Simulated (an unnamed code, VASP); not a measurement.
# Ga in VASP and in the unnamed code

Contents of POSCAR:

```
Ga
1.0
   -2.2393290000      0.0000000000      3.7952470000
    0.0000000000     -4.4846150000      0.0000000000
    2.2393290000      0.0000000000      3.7952470000
Ga
4
Direct
    0.1525000000      0.9215000000      0.1525000000
    0.6525000000      0.5785000000      0.6525000000
    0.8475000000      0.0785000000      0.8475000000
    0.3475000000      0.4215000000      0.3475000000
```

File INCAR.step1:

```
ALGO     = Normal         # electronic algorithm
EDIFF    = 1E-5           # SCF threshold, eV
ENCUT    = 550            # plane-wave cutoff, eV
GGA      = PE             # functional
GGA_COMPAT= F            
ISMEAR   = 1              # smearing method
LASPH    = T              # aspherical terms in the spheres
LCHARG   = F              # write CHGCAR
LREAL    = F              # projectors in reciprocal space
LWAVE    = T              # write WAVECAR
NBANDS   = 34             # bands
NELM     = 120            # most SCF steps
PREC     = Accurate       # precision mode
SIGMA    = 0.0349         # smearing width, eV
```

File INCAR.step2:

```
ALGO     = Normal         # electronic algorithm
EDIFF    = 1E-6           # SCF threshold, eV
ENCUT    = 550            # plane-wave cutoff, eV
GGA_COMPAT= F            
ISIF     = 2              # what is computed and relaxed
ISMEAR   = 1              # smearing method
ISTART   = 1            
LASPH    = T              # aspherical terms in the spheres
LCHARG   = F              # write CHGCAR
LMIXTAU  = T            
LREAL    = F              # projectors in reciprocal space
LWAVE    = F              # write WAVECAR
METAGGA  = R2SCAN         # meta-GGA
NBANDS   = 34             # bands
NELM     = 120            # most SCF steps
PREC     = Accurate       # precision mode
SIGMA    = 0.0349         # smearing width, eV
```

Contents of KPOINTS:

```
k-points
0
Gamma
  7 6 7
```

Input for the unnamed code:

```yaml
crystal:
  lattice:
    - [-2.239329, 0.0, 3.795247]
    - [0.0, -4.484615, 0.0]
    - [2.239329, 0.0, 3.795247]
  atoms:
    - { symbol: Ga, position: [0.1525, 0.9215, 0.1525] }
    - { symbol: Ga, position: [0.6525, 0.5785, 0.6525] }
    - { symbol: Ga, position: [0.8475, 0.0785, 0.8475] }
    - { symbol: Ga, position: [0.3475, 0.4215, 0.3475] }
  symmetry: { tolerance: 0.0003 }
kpoints:
  mp_grid: { grid: [7, 6, 7], shift: [0, 0, 0] }
  band_path:
    path:
      - [0.0, 0.0, 0.0]
      - [-0.5, 0.0, -0.5]
      - [-0.66296464, 0.0, -0.33703536]
      - [-0.33703536, 0.0, 0.33703536]
      - [0.0, 0.0, 0.0]
      - [0.0, -0.5, 0.0]
      - [-0.33703536, -0.5, 0.33703536]
      - [-0.66296464, -0.5, -0.33703536]
      - [-0.5, -0.5, -0.5]
      - [-0.5, 0.0, -0.5]
      - [0.0, 0.0, 0.0]
    npoints: 6
magnetization:
  spin_polarized: false
scf:
  occupations: { method: cold, width: 0.0349 }
  lower_state_search: "off"
  max_iter: 200
hamiltonian:
  pseudopotentials: { kind: paw }
  xc: r2scan
basis:
  ecutwfc: 500
  fft_grid_basis: typed
output:
  forces: true
  stress: true
  eigenvalues: true
  bader: true
  populations: true
  elf: true
  write_potential: true
  volumetric_format: npy
  dos:
    e_range: [-12, 8]
    de: 0.05
    projected: { site_lists: { Ga: [Ga] } }
checkpoint:
  read: saved_state
```

Alike in both runs: task single point; functional r2SCAN; k mesh 7 × 6 × 7; no spin polarisation.

|  | VASP | unnamed code |
| --- | --- | --- |
| version | VASP 6.6.1 | unnamed code |
| potentials or method | VASP PAW PBE potentials, release 64 (Ga_d) | PAW plane waves |
| plane-wave cutoff (eV) | 550 | 500 |
| occupations | methfessel-paxton of order 1, width 0.0349 eV | cold, width 0.0349 eV |
| valence electrons in the cell | 52 | 52 |

```csv
,VASP,unnamed code,unnamed code less VASP
pressure (GPa),0.6,0.5,-0.14
"traceless stress, the component that is largest in VASP (GPa)",-2.32,-2.30,+0.017
rms of the force components (eV/Å),0.296,0.294,-0.0020
```

VASP's potentials were made for PBE, not for r2SCAN. Atom by atom the forces differ by 0.003 eV/Å (rms over components).
